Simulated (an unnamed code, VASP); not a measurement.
## Two plane-wave programs on BaBi

```
Ba Bi
1.0
     4.12636    0.00000    0.00000
     0.00000    4.12636    0.00000
     0.00000    0.00000    4.12636
Ba Bi
1 1
Direct
  0.00000 0.00000 0.00000
  0.50000 0.50000 0.50000
```

Alike in both runs: task relaxation of cell and atoms; functional PBE; k mesh 4 × 4 × 4; occupations gaussian, width 0.1 eV; no spin polarisation.

```csv
,VASP,unnamed code
version,VASP 6.6.1,unnamed code
potentials or method,"VASP PAW PBE potentials, release 64 (Ba_sv, Bi_d), cutoff 600 eV","scalar-relativistic, plane waves, PAW"
valence electrons in the cell,25,25
```

```tsv
	VASP	unnamed code	unnamed code less VASP
gap on the k mesh at the Fermi level, each at its own relaxed structure (eV)	none	none	-
relaxed volume (Å³/atom)	40.93	40.42	-0.514
relaxed length of the cell vector where the two differ most in proportion (Å)	4.342	4.324	-0.0182
```

A gap of «none» marks a metal or a gap that the smearing closes.

The k mesh is coarse, so the values compare programs but aren't converged. Neither program's run includes spin-orbit coupling. Noted on VASP's run: the volume moved by over 15 %.

Time and hardware:

- unnamed code: 3.2 s of wall time on 1 thread of an Arm Neoverse V2, started by `dft run input.yaml --threads 1 --pin off --max-ram 2560MiB --backend cpu --events-out ev --progress --plain --runs-dir out`.

Each time is that of a single run on a host shared with other jobs, which can slow it. The unnamed code's time covers its whole relaxation, of 3 steps. The unnamed code was a development build.
